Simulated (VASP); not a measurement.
# CdTe (F-43m) in VASP: vibrations by perturbation theory with LDA

Aim: the vibrations by perturbation theory of CdTe with LDA.

All numbers are computed with VASP 6.6.1; they aren't measurements. Logs are shortened: lines on timing, memory, paths and dates and some standing lists are left out, and cuts for length are marked.

## 1. The cell of the first run

It takes space group F-43m (No. 216, cubic). Conventional cell: a = 6.410 Å, b = 6.410 Å, c = 6.410 Å, α = 90.00°, β = 90.00°, γ = 90.00°. Within 3.7 Å of Cd (site symmetry -43m) lie 4 Te at 2.78 Å. Within 3.7 Å of Te (site symmetry -43m) lie 4 Cd at 2.78 Å.

## 2. Vibrations by perturbation theory, LDA

File INCAR:

```
PREC = Accurate
ENCUT = 500
EDIFF = 1E-8
ISMEAR = 0
SIGMA = 0.01
LREAL = F
LASPH = T
NELM = 120
ALGO = Normal
ISIF = 2
LWAVE = F
LCHARG = F
GGA = CA
IBRION = 8
NSW = 1
GGA_COMPAT = F
```

File KPOINTS:

```
Automatic mesh
0
Gamma
  8 8 8
```

File POSCAR:

```
CdTe
1.0
    0.0000000000      3.2047740028      3.2047740028
    3.2047740028      0.0000000000      3.2047740028
    3.2047740028      3.2047740028      0.0000000000
Cd Te
1 1
Direct
    0.0000000000      0.0000000000      0.0000000000
    0.7500000000      0.7500000000      0.7500000000
```

Potentials or basis: VASP PAW LDA potentials, release 64 (Cd, Te).

Command:

```console
$ cat potpaw_LDA.64/Cd/POTCAR potpaw_LDA.64/Te/POTCAR > POTCAR
$ mpirun -np 1 vasp_std > vasp.out
```

OUTCAR:

```text
PREC = Accurate
   ENCUT = 500
   EDIFF = 1E-8
   ISMEAR = 0
   LREAL = F
   LASPH = T
   NELM = 120
   ISIF = 2
   GGA = CA
   IBRION = 8
   NSW = 1

 ion  position               nearest neighbor table
   1  0.000  0.000  0.000-   2 2.78   2 2.78   2 2.78   2 2.78
   2  0.750  0.750  0.750-   1 2.78   1 2.78   1 2.78   1 2.78

  LATTYP: Found a face centered cubic cell.
 ALAT       =     6.4095480056

  Lattice vectors:

 A1 = (   0.0000000000,   3.2047740028,   3.2047740028)
 A2 = (   3.2047740028,   0.0000000000,   3.2047740028)
 A3 = (   3.2047740028,   3.2047740028,   0.0000000000)

Analysis of symmetry for initial positions (statically):
=====================================================================
 Subroutine PRICEL returns:
 Original cell was already a primitive cell.

 Routine SETGRP: Setting up the symmetry group for a
 face centered cubic supercell.

 Subroutine GETGRP returns: Found 24 space group operations
 (whereof 24 operations were pure point group operations)
 out of a pool of 48 trial point group operations.

The static configuration has the point symmetry T_d .

Analysis of symmetry for dynamics (positions and initial velocities):
=====================================================================
 Subroutine PRICEL returns:
 Original cell was already a primitive cell.

 Routine SETGRP: Setting up the symmetry group for a
 face centered cubic supercell.

 Subroutine GETGRP returns: Found 24 space group operations
 (whereof 24 operations were pure point group operations)
 out of a pool of 48 trial point group operations.

The dynamic configuration has the point symmetry T_d .

 Subroutine INISYM returns: Found 24 space group operations
 (whereof 24 operations are pure point group operations),
 and found     1 'primitive' translations

----------------------------------------------------------------------------------------

                                     Primitive cell

[... 543 lines left out ...]

 VOLUME and BASIS-vectors are now :
 -----------------------------------------------------------------------------
  energy-cutoff  :      500.00
  volume of cell :       65.83
      direct lattice vectors                 reciprocal lattice vectors
     0.000000000  3.204774003  3.204774003    -0.156017242  0.156017242  0.156017242
     3.204774003  0.000000000  3.204774003     0.156017242 -0.156017242  0.156017242
     3.204774003  3.204774003  0.000000000     0.156017242  0.156017242 -0.156017242

 POSITION                                       TOTAL-FORCE (eV/Angst)
 -----------------------------------------------------------------------------------
      0.00000      0.00000      0.00000        -0.000000      0.000000     -0.000000
      4.80716      4.80716      4.80716         0.000000     -0.000000      0.000000
 -----------------------------------------------------------------------------------
    total drift:                               -0.000000     -0.000000     -0.000000

  FREE ENERGIE OF THE ION-ELECTRON SYSTEM (eV)
  ---------------------------------------------------
  free  energy   TOTEN  =        -6.0508757892 eV

  energy  without entropy=       -6.0508757892  energy(sigma->0) =       -6.05087579

[... ionic steps 2 to 3 ...]

--------------------------------------- Ionic step        4  -------------------------------------------

------------------------ aborting loop because EDIFF is reached ----------------------------------------

[... ionic steps 5 to 6 ...]

--------------------------------------- Ionic step        7  -------------------------------------------

 Free energy of the ion-electron system (eV)
  ---------------------------------------------------
  ---------------------------------------------------
  free energy    TOTEN  =        -0.04960322 eV

  energy without entropy =       -0.04960322

------------------------ aborting loop because EDIFF is reached ----------------------------------------

 INTERNAL STRAIN TENSOR  FOR ION    2  DIRECTION 1   (eV/Angst):
 -----------------------------------------------------------------------------
    -0.00768  0.00000  0.00000
     0.00000  0.00635  6.32650
     0.00000  6.32650  0.00635

 INTERNAL STRAIN TENSOR FOR ION    2 for displacements in x,y,z  (eV/Angst):
          X           Y           Z          XY          YZ          ZX
  --------------------------------------------------------------------------------
  x     0.00000     0.00000     0.00000     0.00000     6.32650     0.00000
  y     0.00000     0.00000     0.00000     0.00000     0.00000     6.32650
  z     0.00000     0.00000     0.00000     6.32650     0.00000     0.00000

 SECOND DERIVATIVES (NOT SYMMETRIZED)
 ------------------------------------
               1X          1Y          1Z          2X          2Y          2Z
  1X    -4.926026    0.000000    0.000000    4.926026    0.000000    0.000000
  1Y     0.000000   -4.926026    0.000000    0.000000    4.926026    0.000000
  1Z     0.000000    0.000000   -4.926026    0.000000    0.000000    4.926026
  2X     4.947856    0.000000    0.000000   -4.947856    0.000000    0.000000
  2Y     0.000000    4.947856    0.000000    0.000000   -4.947856    0.000000
  2Z     0.000000    0.000000    4.947856    0.000000    0.000000   -4.947856

 Eigenvectors and eigenvalues of the dynamical matrix
 ----------------------------------------------------

   1 f  =    4.492990 THz    28.230287 2PiTHz  149.870003 cm-1    18.581504 meV
             X         Y         Z           dx          dy          dz
      0.000000  0.000000  0.000000     0.728382    0.000000   -0.000000
      4.807161  4.807161  4.807161    -0.685171   -0.000000    0.000000
[... 21 lines left out ...]
   6 f/i=    0.004957 THz     0.031149 2PiTHz    0.165363 cm-1     0.020502 meV
             X         Y         Z           dx          dy          dz
      0.000000  0.000000  0.000000    -0.074942   -0.533850   -0.422903
      4.807161  4.807161  4.807161    -0.079668   -0.567518   -0.449574

--------------------------------------------------------------------------------------------------------

 ELASTIC MODULI CONTR FROM IONIC RELAXATION (kBar)
 Direction    XX          YY          ZZ          XY          YZ          ZX
 --------------------------------------------------------------------------------
 XX          -0.0000      0.0000      0.0000     -0.0000      0.0000     -0.0000
 YY           0.0000     -0.0000      0.0000     -0.0000     -0.0000      0.0000
 ZZ           0.0000      0.0000     -0.0000      0.0000     -0.0000     -0.0000
 XY          -0.0000     -0.0000      0.0000   -205.3321     -0.0000     -0.0000
 YZ           0.0000     -0.0000     -0.0000     -0.0000   -205.3321      0.0000
 ZX          -0.0000      0.0000     -0.0000     -0.0000      0.0000   -205.3321
 --------------------------------------------------------------------------------
```

OSZICAR:

```text
N       E                     dE             d eps       ncg     rms          rms(c)
DAV:   1     0.103129290907E+03    0.10313E+03   -0.83165E+03   770   0.117E+03
DAV:   2    -0.193332249082E+01   -0.10506E+03   -0.10088E+03   844   0.281E+02
DAV:   3    -0.624845185799E+01   -0.43151E+01   -0.43055E+01   959   0.585E+01
DAV:   4    -0.629280408464E+01   -0.44352E-01   -0.44346E-01  1009   0.522E+00
[... 40 lines left out ...]
RMM:   8    -0.496032435325E-01   -0.41615E-06    0.97617E-09  4153   0.225E-04    0.619E-05
RMM:   9    -0.496031768952E-01    0.66637E-07   -0.57872E-09  4192   0.520E-05    0.952E-06
RMM:  10    -0.496032086645E-01   -0.31769E-07   -0.60663E-09  4091   0.974E-06    0.496E-06
RMM:  11    -0.496032171160E-01   -0.84514E-08   -0.14499E-08  3283   0.270E-06    0.108E-06
 Linear response finished
```

Run time: 3 min. Hardware: 1 thread of Intel Xeon Platinum 8259CL at 2.50GHz (Skylake/Cascade Lake), shared host; peak memory 0.36 GiB.

Results:

```
Highest phonon frequency at Γ, LO-TO splitting left out : 150 cm⁻¹
```

Phonon frequencies in cm⁻¹ (negative: imaginary):
```csv
q point,frequencies
"(0.000, 0.000, 0.000)",0 0 0 150 150 150
```

Caveat: spin-orbit coupling is left out, which moves the levels of the heavy elements.
